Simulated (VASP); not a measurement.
Here is a VASP 6.6.1 calculation.

POSCAR

```
SiC
1.0
    0.0000000000      1.9653808205      1.9653808205
    1.9653808205      0.0000000000      1.9653808205
    1.9653808205      1.9653808205      0.0000000000
Si C
1 1
Direct
    0.0000000000      0.0000000000      0.0000000000
    0.2500000000      0.2500000000      0.2500000000
```

INCAR.step1

```
SYSTEM = SiC
  PREC = Accurate
  ENCUT = 660
  ISMEAR = 0
  SIGMA = 0.02
  LREAL = .FALSE.
  LASPH = .TRUE.
  NELM = 120
  NBANDS = 11
  GGA = PE
  ALGO = Normal
  EDIFF = 1E-5
  LWAVE = .TRUE.
  LCHARG = .FALSE.
  GGA_COMPAT = .FALSE.
```

File INCAR.step2:

```
SYSTEM = SiC
  PREC = Accurate
  ENCUT = 660
  EDIFF = 1E-6
  ISMEAR = 0
  SIGMA = 0.02
  LREAL = .FALSE.
  LASPH = .TRUE.
  NELM = 120
  ALGO = Normal
  ISIF = 2
  LWAVE = .FALSE.
  LCHARG = .FALSE.
  METAGGA = R2SCAN
  LMIXTAU = .TRUE.
  NBANDS = 11
  ISTART = 1
  GGA_COMPAT = .FALSE.
```

The input KPOINTS:

```
Automatic mesh
0
G
  16 16 16
  0 0 0
```

Potentials or basis: VASP PAW PBE potentials, release 64 (Si, C).

Launch:

```console
$ cat potpaw_PBE.64/Si/POTCAR potpaw_PBE.64/C/POTCAR > POTCAR
$ cp INCAR.step1 INCAR
$ mpirun -np 1 vasp_std > vasp.out
$ cp INCAR.step2 INCAR
$ mpirun -np 1 vasp_std > vasp.out
```

Question: What does it give for the pressure?

Answer: 124.1 GPa.

Question: What does it give for the band gap on the k mesh?

Answer: 1.46 eV (least direct gap 5.38 eV).

Caveat: the cell stands under pressure; the PAW data sets were made with another functional, which shifts forces and pressure a little. A k mesh can miss the band edges.

Cost: the r2SCAN single point behind this (2 atoms in its input) took 82 s of wall time on one MPI rank of Intel Xeon 8481C. The host was shared with other jobs.
